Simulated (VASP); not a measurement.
# GeF5 (P6/mmm) in VASP: further runs

GeF5 is run at these levels: PBE; tasks: relaxation of cell and atoms.

Program: VASP 6.6.1. These are calculated values, not measurements. Logs are shortened: lines on timing, memory, paths and dates and some standing lists are left out, and cuts for length are marked.

## Step 1: The cell of the first run

Symmetry: P6/mmm, No. 191, hexagonal system. Conventional cell: a = 4.409 Å, b = 4.409 Å, c = 4.720 Å, α = 90.00°, β = 90.00°, γ = 120.00°. Within 4.2 Å of Ge (site symmetry 6/mmm) lie 24 F at 3.23 to 3.47 Å. Within 1.7 Å of F (site symmetry mmm) lie 2 F at 1.27 Å. Within 1.7 Å of F (site symmetry -6m2) lie 3 F at 1.27 Å.

The cell was generated, and may not be a known phase.

## Step 2: Relaxation of cell and atoms, PBE

The input, INCAR:

```
PREC     = Accurate       # precision mode
ENCUT    = 800            # plane-wave cutoff, eV
EDIFF    = 1E-7           # SCF threshold, eV
ISMEAR   = 0              # smearing method
SIGMA    = 0.1            # smearing width, eV
LREAL    = False          # projectors in reciprocal space
LASPH    = True           # aspherical terms in the spheres
NELM     = 300            # most SCF steps
ALGO     = All            # electronic algorithm
ISIF     = 3              # what is computed and relaxed
LWAVE    = False          # write WAVECAR
LCHARG   = False          # write CHGCAR
GGA      = PE             # functional
IBRION   = 2              # ionic algorithm
NSW      = 90             # ionic steps
EDIFFG   = -0.04          # ionic threshold
GGA_COMPAT= False        
NELMIN   = 4            
ISEARCH  = 1            
KPAR     = 4
```

The input, KPOINTS:

```
regular mesh
0
Gamma
  6 6 4
```

The input, POSCAR:

```
GeF5
1.0
    4.4094026200      0.0000000000      0.0000000000
   -2.2047013100      3.8186546800      0.0000000000
    0.0000000000      0.0000000000      4.7195485900
Ge F
1 5
Direct
    0.0000000000      0.0000000000      0.5000000000
    0.5000000000      0.0000000000      0.0000000000
    0.0000000000      0.5000000000      0.0000000000
    0.5000000000      0.5000000000      0.0000000000
    0.3333333300      0.6666666700      0.0000000000
    0.6666666700      0.3333333300      0.0000000000
```

Potentials or basis: VASP PAW PBE potentials, release 64 (Ge_d, F).

The run is started by

```bash
$ cat potpaw_PBE.64/Ge_d/POTCAR potpaw_PBE.64/F/POTCAR > POTCAR
$ mpirun -np 4 vasp_std > vasp.out
```

OUTCAR:

```text
PREC = Accurate
   ENCUT = 800
   EDIFF = 1E-7
   ISMEAR = 0
   LREAL = False
   LASPH = True
   NELM = 300
   ISIF = 3
   GGA = PE
   IBRION = 2
   NSW = 90
   EDIFFG = -0.04
   NELMIN = 4

 ion  position               nearest neighbor table
   1  0.000  0.000  0.500-
   2  0.500  0.000  0.000-   5 1.27   6 1.27
   3  0.000  0.500  0.000-   5 1.27   6 1.27
   4  0.500  0.500  0.000-   5 1.27   6 1.27
   5  0.333  0.667  0.000-   2 1.27   3 1.27   4 1.27
   6  0.667  0.333  0.000-   2 1.27   3 1.27   4 1.27

  LATTYP: Found a hexagonal cell.
 ALAT       =     4.4094026200
 C/A-ratio  =     1.0703374123

  Lattice vectors:

 A1 = (   4.4094026200,   0.0000000000,   0.0000000000)
 A2 = (  -2.2047013100,   3.8186546800,   0.0000000000)
 A3 = (   0.0000000000,   0.0000000000,   4.7195485900)

Analysis of symmetry for initial positions (statically):
=====================================================================
 Subroutine PRICEL returns:
 Original cell was already a primitive cell.

 Routine SETGRP: Setting up the symmetry group for a
 hexagonal supercell.

 Subroutine GETGRP returns: Found 24 space group operations
 (whereof 24 operations were pure point group operations)
 out of a pool of 24 trial point group operations.

The static configuration has the point symmetry D_6h.

Analysis of symmetry for dynamics (positions and initial velocities):
=====================================================================
 Subroutine PRICEL returns:
 Original cell was already a primitive cell.

 Routine SETGRP: Setting up the symmetry group for a
 hexagonal supercell.

 Subroutine GETGRP returns: Found 24 space group operations
 (whereof 24 operations were pure point group operations)
 out of a pool of 24 trial point group operations.

The dynamic configuration has the point symmetry D_6h.

 Subroutine INISYM returns: Found 24 space group operations
 (whereof 24 operations are pure point group operations),
 and found     1 'primitive' translations

----------------------------------------------------------------------------------------

                                     Primitive cell

  volume of cell :      79.4677

  direct lattice vectors                    reciprocal lattice vectors
     4.409402620  0.000000000  0.000000000     0.226788090  0.130936165  0.000000000
    -2.204701310  3.818654680  0.000000000     0.000000000  0.261872330  0.000000000
     0.000000000  0.000000000  4.719548590     0.000000000  0.000000000  0.211884671

  length of vectors
     4.409402620  4.409402616  4.719548590     0.261872330  0.261872330  0.211884671

  position of ions in fractional coordinates (direct lattice)
     0.000000000  0.000000000  0.500000000
     0.500000000  0.000000000  0.000000000
     0.000000000  0.500000000  0.000000000
     0.500000000  0.500000000  0.000000000
     0.333333330  0.666666670  0.000000000
     0.666666670  0.333333330  0.000000000

  ion indices of the primitive-cell ions
   primitive index   ion index
                 1           1
                 2           2
                 3           3
                 4           4
                 5           5
                 6           6

----------------------------------------------------------------------------------------

 KPOINTS: regular mesh

Automatic generation of k-mesh.
 Grid dimensions read from file:
 generate k-points for:    6    6    4

 Generating k-lattice:

  Cartesian coordinates                     Fractional coordinates (reciprocal lattice)
     0.037798015  0.021822694  0.000000000     0.166666667  0.000000000  0.000000000
     0.000000000  0.043645388  0.000000000     0.000000000  0.166666667  0.000000000
     0.000000000  0.000000000  0.052971168     0.000000000  0.000000000  0.250000000

  Length of vectors
     0.043645388  0.043645388  0.052971168

  Shift w.r.t. Gamma in fractional coordinates (k-lattice)
     0.000000000  0.000000000  0.000000000

 Subroutine IBZKPT returns following result:
 ===========================================

 Found     21 irreducible k-points:

 Following reciprocal coordinates:
            Coordinates               Weight
  0.000000  0.000000  0.000000      1.000000
  0.166667 -0.000000  0.000000      6.000000
  0.333333 -0.000000  0.000000      6.000000
  0.500000 -0.000000  0.000000      3.000000
  0.166667  0.166667  0.000000      6.000000
  0.333333  0.166667  0.000000     12.000000
[... 13 lines left out ...]
  0.333333  0.166667  0.500000     12.000000
  0.333333  0.333333  0.500000      2.000000
   k-points           NKPTS =     21   k-points in BZ     NKDIM =     21   number of bands    NBANDS=     29
   number of dos      NEDOS =    301   number of ions     NIONS =      6
   total plane-waves  NPLWV =  84672
   dimension x,y,z NGX =    42 NGY =   42 NGZ =   48
   dimension x,y,z NGXF=    84 NGYF=   84 NGZF=   96
   ions per type =               1   5
   NGX,Y,Z   is equivalent  to a cutoff of  15.84, 15.84, 16.91 a.u.
   NGXF,Y,Z  is equivalent  to a cutoff of  31.67, 31.67, 33.82 a.u.
 SYSTEM =  unknown system
   PREC   = accura    normal or accurate (medium, high low for compatibility)
   ISTART =      0    job   : 0-new  1-cont  2-samecut
   ICHARG =      2    charge: 1-file 2-atom 10-const
   ISPIN  =      1    spin polarized calculation?
   LNONCOLLINEAR =      F non collinear calculations
   LSORBIT =      F    spin-orbit coupling
   LASPH  =      T    aspherical Exc in radial PAW
   ENCUT  =  800.0 eV  58.80 Ry    7.67 a.u.  10.17 10.17 10.88*2*pi/ulx,y,z
   NELM   =    300;   NELMIN=  4; NELMDL= -5     # of ELM steps
   EDIFF  = 0.1E-06   stopping-criterion for ELM
   LREAL  =      F    real-space projection
   EDIFFG = -.4E-01   stopping-criterion for IOM
   NSW    =     90    number of steps for IOM
   IBRION =      2    ionic relax: 0-MD 1-quasi-New 2-CG
   NFREE  =      1    steps in history (QN), initial steepest desc. (CG)
   ISIF   =      3    stress and relaxation
   ISYM   =      2    0-nonsym 1-usesym 2-fastsym
   POTIM  = 0.5000    time-step for ionic-motion
   TEBEG  =    0.0;   TEEND  =   0.0 temperature during run
   PSTRESS=    0.0 pullay stress
   NELECT =      49.0000    total number of electrons
   NUPDOWN=      -1.0000    fix difference up-down
   EMIN   =  10.00;   EMAX   =-10.00  energy-range for DOS
   EFERMI =   0.00;   METHOD = LEGACY
   ISMEAR =     0;   SIGMA  =   0.10  broadening in eV -4-tet -1-fermi 0-gaus
   EFERMI_NEDOS =   21; number of points for ismear=-14 and -15
   IALGO  =     58    algorithm
   IMIX   =      4    mixing-type and parameters
     AMIX     =   0.40;   BMIX     =  1.00
     AMIX_MAG =   1.60;   BMIX_MAG =  1.00
  volume/ion in A,a.u.               =      13.24        89.38
  Fermi-wavevector in a.u.,A,eV,Ry     =   1.393403  2.633149 26.416679  1.941571
  Thomas-Fermi vector in A             =   2.517052
   LORBIT       =      0    0 simple, 1 ext, 2 COOP (PROOUT), +10 PAW based schemes
   GGA     = PE    functional components
   LHFCALC =     F    Hartree Fock is set to
   AEXX    =    0.0000 exact exchange contribution
   IVDW    =     0    specifies the selected vdW correction
   LEPSILON=     F    determine dielectric tensor
   LRPA    =     F    only Hartree local field effects (RPA)
 conjugate gradient relaxation of ions
 non-spin polarized calculation
 Gauss-broadening in eV      SIGMA  =   0.10
  energy-cutoff  :      800.00
  volume of cell :       79.47
 maximum number of plane-waves:      4126
 NGX is ok and might be reduce to    42

--------------------------------------- Ionic step        1  -------------------------------------------

 number of electron      48.9999981 magnetization

 Free energy of the ion-electron system (eV)
  ---------------------------------------------------
  ext. energy  EPLUGINS =         0.00000000
  ---------------------------------------------------
  free energy    TOTEN  =        18.58315177 eV

  energy without entropy =       18.59819625  energy(sigma->0) =       18.59067401

 E-fermi :   4.0135     XC(G=0):  -9.4088

 val. band max:        3.9918729143   @ k =   0.3333  -0.0000   0.2500
 cond. band min:       4.0214187235   @ k =   0.1667   0.1667   0.2500
 fundamental gap:      0.0295458092
 Fermi energy:         4.0135435914

 k-point     1 :       0.0000    0.0000    0.0000
  band No.  band energies     occupation
      1     -34.8976      2.00000
      2     -30.9552      2.00000
      3     -27.9250      2.00000
      4     -27.9250      2.00000
      5     -20.9082      2.00000
      6     -20.9082      2.00000
[... 774 lines left out ...]
  FREE ENERGIE OF THE ION-ELECTRON SYSTEM (eV)
  ---------------------------------------------------
  free  energy   TOTEN  =       -10.7133024706 eV

  energy  without entropy=      -10.6771785495  energy(sigma->0) =      -10.69524051

 E-fermi :   2.1277     XC(G=0): -10.3715

 val. band max:        2.1244553686   @ k =   0.1667  -0.0000   0.2500
 cond. band min:       2.1294987945   @ k =   0.3333   0.3333   0.2500
 fundamental gap:      0.0050434260
 Fermi energy:         2.1276686776

 k-point     1 :       0.0000    0.0000    0.0000
  band No.  band energies     occupation
      1     -26.2969      2.00000
      2     -24.3287      2.00000
      3     -24.3287      2.00000
      4     -24.1339      2.00000
      5     -23.6401      2.00000
      6     -23.6401      2.00000
[... 661 lines left out ...]
     28       9.4383      0.00000
     29       9.4383      0.00000

[... ionic steps 4 to 14 ...]

--------------------------------------- Ionic step       15  -------------------------------------------

 number of electron      49.0000059 magnetization

------------------------ aborting loop because EDIFF is reached ----------------------------------------

  FORCE on cell =-STRESS in cart. coord.  units (eV):
  Direction    XX          YY          ZZ          XY          YZ          ZX
  --------------------------------------------------------------------------------------
  -------------------------------------------------------------------------------------
  Total       -1.0932111     -1.0932111      0.9936605      0.0000000      0.0000000      0.0000000
  in kB      -18.9996650    -18.9996650     17.2695070      0.0000000      0.0000000      0.0000000
  external PRESSURE =      -6.9099410 kB  Pullay stress =       0.0000000 kB
[... 65 lines left out ...]
  energy  without entropy=      -12.4602390975  energy(sigma->0) =      -12.46659283

--------------------------------------- Ionic step       17  -------------------------------------------

 number of electron      49.0000074 magnetization

 Free energy of the ion-electron system (eV)
  ---------------------------------------------------
  ext. energy  EPLUGINS =         0.00000000
  ---------------------------------------------------
  free energy    TOTEN  =       -12.47717742 eV

  energy without entropy =      -12.46463774  energy(sigma->0) =      -12.47090758

 E-fermi :  -0.5513     XC(G=0):  -8.7055

 val. band max:       -0.5636561767   @ k =   0.3333   0.3333   0.2500
 cond. band min:      -0.5422250589   @ k =   0.3333   0.1667   0.0000
 fundamental gap:      0.0214311178
 Fermi energy:        -0.5513494114

 k-point     1 :       0.0000    0.0000    0.0000
  band No.  band energies     occupation
      1     -26.9132      2.00000
      2     -26.9132      2.00000
      3     -26.8934      2.00000
      4     -26.7968      2.00000
      5     -26.7968      2.00000
      6     -24.7121      2.00000
[... 694 lines left out ...]
  FREE ENERGIE OF THE ION-ELECTRON SYSTEM (eV)
  ---------------------------------------------------
  free  energy   TOTEN  =       -12.4771774227 eV

  energy  without entropy=      -12.4646372789  energy(sigma->0) =      -12.47090735

 reached required accuracy - stopping structural energy minimisation
```

Run time: 25 min. Hardware: 4 MPI ranks of Intel Xeon Platinum 8259CL at 2.50GHz (Skylake/Cascade Lake), shared host; peak memory 0.39 GiB.

What came out:

| Quantity | Value |
| --- | --- |
| Free energy | -12.4772 eV |
| Relaxed volume | 15.53 Å³/atom |
| Relaxed cell | a = 6.242 Å, b = 6.242 Å, c = 2.761 Å, α = 90.00°, β = 90.00°, γ = 120.00° |
| Space group after relaxing (to 0.1 Å) | P6/mmm (No. 191) |
| Pressure after relaxing | -0.1 GPa |
| Band gap on the k mesh | zero (an odd number of electrons rules out a gap without spin polarisation) |

Final structure:
```yaml
crystal:
  lattice:
    - [6.24201, 0.00000, 0.00000]
    - [-3.12100, 5.40574, 0.00000]
    - [0.00000, 0.00000, 2.76111]
  atoms:
    - { symbol: Ge, position: [0.00000, 0.00000, 0.50000] }
    - { symbol: F, position: [0.50000, 0.00000, 0.00000] }
    - { symbol: F, position: [0.00000, 0.50000, 0.00000] }
    - { symbol: F, position: [0.50000, 0.50000, 0.00000] }
    - { symbol: F, position: [0.33333, 0.66667, 0.00000] }
    - { symbol: F, position: [0.66667, 0.33333, 0.00000] }
```

Levels at points of the mesh, in eV from the Fermi level:
```
           k point  band 21  band 22  band 23  band 24  band 25  band 26  band 27  band 28  band 29
(0.00, 0.00, 0.00)    -2.36    -1.89    -1.89    -0.82     0.30     0.30     1.16     1.16     7.97
(0.50, 0.00, 0.00)    -1.89    -1.36    -1.06    -0.61    -0.40     0.10     0.33     1.02     7.95
(0.00, 0.00, 0.50)    -2.97    -2.97    -2.56    -2.28    -1.61     1.19     1.19     2.34     2.34
(0.50, 0.00, 0.50)    -2.42    -2.37    -2.04    -2.01    -0.29     0.33     1.07     2.42     2.58
```

Caveat: the volume moved by over 15 % at a fixed basis, so the end points are rough; an odd number of electrons without spin polarisation forces a metal; a magnetic or distorted state may lie lower.

## Step 3: Relaxation of cell and atoms, PBE

This run uses another cell than the first one, of 17.96 Å³/atom.

The input, INCAR:

```
PREC = Accurate
ENCUT = 600
EDIFF = 1E-6
ISMEAR = 0
SIGMA = 0.1
LREAL = False
LASPH = True
NELM = 60
ALGO = Normal
ISIF = 3
LWAVE = False
LCHARG = False
GGA = PE
IBRION = 2
NSW = 100
EDIFFG = -0.01
```

The input, KPOINTS:

```
regular mesh
0
Gamma
  6 6 12
```

The input, POSCAR:

```
GeF5
1.0
    6.3887615494      0.0000000000      0.0000000000
   -3.1943807747      5.5328298005      0.0000000000
    0.0000000000      0.0000000000      3.0478543955
Ge F
1 5
Direct
    0.0000000000      0.0000000000      0.5000000000
    0.5000000000      0.0000000000      0.0000000000
    0.0000000000      0.5000000000      0.0000000000
    0.5000000000      0.5000000000      0.0000000000
    0.3333333333      0.6666666667      0.0000000000
    0.6666666667      0.3333333333      0.0000000000
```

Potentials or basis: VASP PAW PBE potentials, release 64 (Ge_d, F).

The run is started by

```bash
$ cat potpaw_PBE.64/Ge_d/POTCAR potpaw_PBE.64/F/POTCAR > POTCAR
$ mpirun -np 1 vasp_std > vasp.out
```

Wall time 15 min (1 thread of AMD EPYC (Zen 3), shared host); peak memory 0.33 GiB.

It converged, with:

```yaml
Free_energy: -12.7798 eV
Relaxed_volume: 17.40 Å³/atom
Relaxed_cell: a = 6.369 Å, b = 6.369 Å, c = 2.971 Å, α = 90.00°, β = 90.00°, γ = 120.00°
Space_group_after_relaxing_to_0.1_Å: P6/mmm (No. 191)
Energy_gained_by_relaxing: 1.9 meV/atom
Ionic_steps: 6
Pressure_after_relaxing: 0.0 GPa
Band_gap_on_the_k_mesh: zero (an odd number of electrons rules out a gap without spin polarisation)
```

Step by step:
```csv
step,energy change (eV),largest force (eV/Å),pressure (GPa),volume (Å³)
1,0.0000,0.0000,-0.59,107.74
2,-0.0050,0.0000,-0.40,106.71
3,-0.0100,0.0000,0.37,103.68
4,-0.0103,0.0000,0.24,104.26
5,-0.0110,0.0000,-0.02,104.42
6,-0.0111,0.0000,0.01,104.38
```

Final structure:
```cif
data_structure
_symmetry_space_group_name_H-M 'P 1'
_symmetry_Int_Tables_number 1
_cell_length_a 6.3692
_cell_length_b 6.3692
_cell_length_c 2.9711
_cell_angle_alpha 90.000
_cell_angle_beta 90.000
_cell_angle_gamma 120.000
_cell_volume 104.38
loop_
_atom_site_label
_atom_site_type_symbol
_atom_site_fract_x
_atom_site_fract_y
_atom_site_fract_z
_atom_site_occupancy
Ge1 Ge 0.00000 0.00000 0.50000 1
F1 F 0.50000 0.00000 0.00000 1
F2 F 0.00000 0.50000 0.00000 1
F3 F 0.50000 0.50000 0.00000 1
F4 F 0.33333 0.66667 0.00000 1
F5 F 0.66667 0.33333 0.00000 1
```

Levels at points of the mesh, in eV from the Fermi level:
| k point | band 21 | band 22 | band 23 | band 24 | band 25 | band 26 | band 27 | band 28 | band 29 |
| --- | --- | --- | --- | --- | --- | --- | --- | --- | --- |
| (0.00, 0.00, 0.00) | -2.29 | -1.86 | -1.86 | -0.84 | 0.61 | 0.61 | 1.07 | 1.07 | 6.39 |
| (0.50, 0.00, 0.00) | -1.86 | -1.35 | -1.06 | -0.38 | -0.18 | 0.37 | 0.46 | 0.94 | 6.38 |
| (0.00, 0.00, 0.50) | -2.72 | -2.35 | -2.29 | -2.18 | -1.34 | 1.07 | 1.07 | 2.08 | 2.08 |
| (0.50, 0.00, 0.50) | -2.05 | -1.90 | -1.79 | -1.69 | -0.31 | 0.28 | 0.97 | 2.15 | 2.27 |

Caveat: an odd number of electrons without spin polarisation forces a metal; a magnetic or distorted state may lie lower.

The gap in the log of VASP goes by the Fermi energy; the results here count the filled bands.